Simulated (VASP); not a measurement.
Runs of VASP 6.6.1 on HfGe (CsCl type). The structure is that of space group Pm-3m (No. 221), or close to it. The cells are those of the table. 

```csv
level,cell,gap on the mesh (eV),pressure (GPa)
PBEsol,"a = 3.308 Å, 2 atoms",none,-0.3
PBEsol,"a = 2.865 Å, 2 atoms",none,(b)
PBEsol,"a = 3.133 Å, 2 atoms",none,(a)
PBEsol,"a = 3.252 Å, 2 atoms",none,7.0
PBEsol+D4,"a = 2.865 Å, 2 atoms",none,127.6
PBEsol,"a = 2.710 Å, 2 atoms",none,254.5
```

Alike in all rows: task single point; potentials or basis VASP PAW PBE potentials, release 64 (Hf_pv, Ge_d); no spin polarisation; k mesh 13 × 13 × 13; cutoff (eV) 500; smearing fermi-dirac 0.05 eV.

Q: Estimate the missing entries.

A: (a) 28.4; (b) 130.8.

Caveats: the PAW data sets were made with another functional, which shifts forces and pressure a little; spin-orbit coupling is left out, which moves the levels of the heavy elements; the cell stands under pressure (at least some runs).

A k mesh can miss the band edges, and the runs leave out spin-orbit coupling on Ge, Hf.

A gap of «none» marks levels without a gap at the run's occupations.

Wall times with 2 atoms in the input: PBEsol single point (5 runs), 16 to 21 s each; PBEsol+D4 single point, 3.3 min. They ran on one MPI rank of Intel Xeon 8259CL. Launch command: `mpirun -np 1 vasp_std > vasp.out`. The times give a sense of scale, and aren't a controlled comparison. The hosts were shared, so the times are rough.
